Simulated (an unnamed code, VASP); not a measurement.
**One calculation of BaO, two programs**

```
Ba O
1.0
     0.00000    2.74493    2.74493
     2.74493    0.00000    2.74493
     2.74493    2.74493    0.00000
Ba O
1 1
Cartesian
  0.0000 0.0000 0.0000
  2.7449 2.7449 2.7449
```

Alike in both runs: functional PBEsol; k mesh 8 × 8 × 8; occupations gaussian, width 0.02 eV; no spin polarisation.

The unnamed code relaxed the structure, and its values are those at the end. VASP's run is a single point on that final structure, the one shown.

|  | VASP | unnamed code |
| --- | --- | --- |
| version | VASP 6.6.1 | unnamed code |
| potentials or method | VASP PAW PBE potentials, release 64 (Ba_sv, O_h) | scalar-relativistic, plane waves, PAW |
| plane-wave cutoff (eV) | 1340 | 420 |
| valence electrons in the cell | 16 | 16 |

|  | VASP | unnamed code | unnamed code less VASP |
| --- | --- | --- | --- |
| gap on the k mesh at the Fermi level (eV) | 1.77 | 1.84 | +0.068 |
| least direct gap on the mesh (eV) | 1.77 | 1.84 | +0.068 |
| pressure (GPa) | 1.9 | 0.0 | -1.86 |

VASP's potentials were made for PBE, not for PBEsol.

Spin-orbit coupling is off throughout.

Cost of the runs:

- unnamed code: 4.4 s of wall time on 4 threads of an Intel Xeon at 2.7 GHz, started by `dft run input.yaml --threads 4 --pin off --max-ram 8192MiB --backend cpu --events-out ev --progress --plain --runs-dir out`.

Each run was timed once on a shared host, so it is rough. The unnamed code's time covers its whole relaxation, of 8 steps. The unnamed code was a development build.
